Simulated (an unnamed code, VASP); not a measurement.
**H in VASP and in the unnamed code**

Contents of INCAR:

```
SYSTEM = H
PREC = Accurate
ENCUT = 600
EDIFF = 1E-6
ISMEAR = -1
SIGMA = 0.02
LREAL = .False.
LASPH = .True.
NELM = 100
ALGO = Normal
ISIF = 3
LWAVE = .False.
LCHARG = .False.
IBRION = 2
NSW = 100
EDIFFG = -0.005
```

File KPOINTS:

```
regular mesh
0
Gamma
  14 14 8
  0 0 0
```

File POSCAR:

```
H
1.0
    2.0150000000      0.0000000000      0.0000000000
   -1.0075000000      1.7450411886      0.0000000000
    0.0000000000      0.0000000000      3.2370000000
H
2
Direct
    0.3333333333      0.6666666667      0.2500000000
    0.6666666667      0.3333333333      0.7500000000
```

Input for the unnamed code:

```yaml
crystal:
  lattice:
    - [2.015, 0.0, 0.0]
    - [-1.0075, 1.7450411886, 0.0]
    - [0.0, 0.0, 3.237]
  atoms:
    - { symbol: H, position: [0.3333333333, 0.6666666667, 0.25] }
    - { symbol: H, position: [0.6666666667, 0.3333333333, 0.75] }
kpoints:
  mp_grid: { grid: [14, 14, 8] }
scf:
  occupations: { method: fermi_dirac, width: 0.02 }
hamiltonian:
  xc: lda
  pseudopotentials: { kind: paw }
output:
  forces: true
  stress: true
  efg: { contact_densities: true }
relax:
  f_tol: 0.005
  max_steps: 80
  cell: {}
```

Alike in both runs: task relaxation of cell and atoms; functional LDA; k mesh 14 × 14 × 8; occupations fermi-dirac, width 0.02 eV; no spin polarisation.

|  | VASP | unnamed code |
| --- | --- | --- |
| version | VASP 6.6.1 | unnamed code |
| potentials or method | VASP PAW LDA potentials, release 64 (H) | PAW with the unnamed code's default frozen-core files, scalar-relativistic |
| plane-wave cutoff (eV) | 600 | 420 |
| valence electrons in the cell | 2 | 2 |

|  | VASP | unnamed code | unnamed code less VASP |
| --- | --- | --- | --- |
| relaxed volume (Å³/atom) | 2.91 | 2.99 | +0.077 |
| relaxed cell length with the largest relative difference (Å) | 2.462 | 2.024 | -0.4380 |

LDA's correlation is that of Perdew and Zunger in VASP and of Perdew and Wang (1992) in the unnamed code. One of these differences is far larger than is usual between the two programs; its cause wasn't traced.

Noted on VASP's run: the volume moved by over 15 %.

Cost of the runs:

- unnamed code: 3.9 s of wall time on 1 thread of an Intel Xeon 6975P-C (Granite Rapids), started by `dft run input.yaml --threads 1 --pin off --max-ram 2048MiB --backend cpu --events-out ev --progress --plain --runs-dir out`.

Each run was timed once on a shared host, so it is rough. The unnamed code's time covers its whole relaxation, of 16 steps. The unnamed code was a development build.
